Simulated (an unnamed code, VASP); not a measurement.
TlCl: VASP beside the unnamed code

```
Tl Cl
1.0
     3.80827    0.00000    0.00000
     0.00000    3.80827    0.00000
     0.00000    0.00000    3.80827
Tl Cl
1 1
Direct
  0.00000 0.00000 0.00000
  0.50000 0.50000 0.50000
```

Change from the starting cell: volume scaled by 0.98.

Alike in both runs: task single point; functional PBE; k mesh 7 × 7 × 7; occupations fermi-dirac, width 0.05 eV; no spin polarisation.

|  | VASP | unnamed code |
| --- | --- | --- |
| version | VASP 6.6.1 | unnamed code |
| potentials or method | VASP PAW PBE potentials, release 64 (Tl_d, Cl), cutoff 500 eV | all-electron LAPW, scalar-relativistic |

VASP gave:

```
gap on the k mesh at the Fermi level (eV) : 2.52
least direct gap on the mesh (eV)         : 2.52
pressure (GPa)                            : 1.8
```

Problem. Estimate the unnamed code's values.

Solution. gap on the k mesh at the Fermi level (eV): 2.51; least direct gap on the mesh (eV): 2.51; pressure (GPa): 1.9.

The unnamed code ran all-electron here, and VASP with PAW potentials.

Neither program's run includes spin-orbit coupling.

Run times:

|  | VASP | unnamed code |
| --- | --- | --- |
| wall time | not given | 2.2 s |
| run on | 1 core | 1 thread |
| processor | Intel Xeon 8259CL | AMD EPYC 9R45 (Zen 5) |
| launch command | `mpirun -np 1 vasp_std > vasp.out` | `dft run input.yaml --threads 1 --pin off --max-ram 3072MiB --backend cpu --events-out ev --progress --plain --runs-dir out` |

Each run was timed once on a shared host, so it is rough. A time includes anything else that the run computed. The unnamed code was a development build. These times show the scale of the cost.
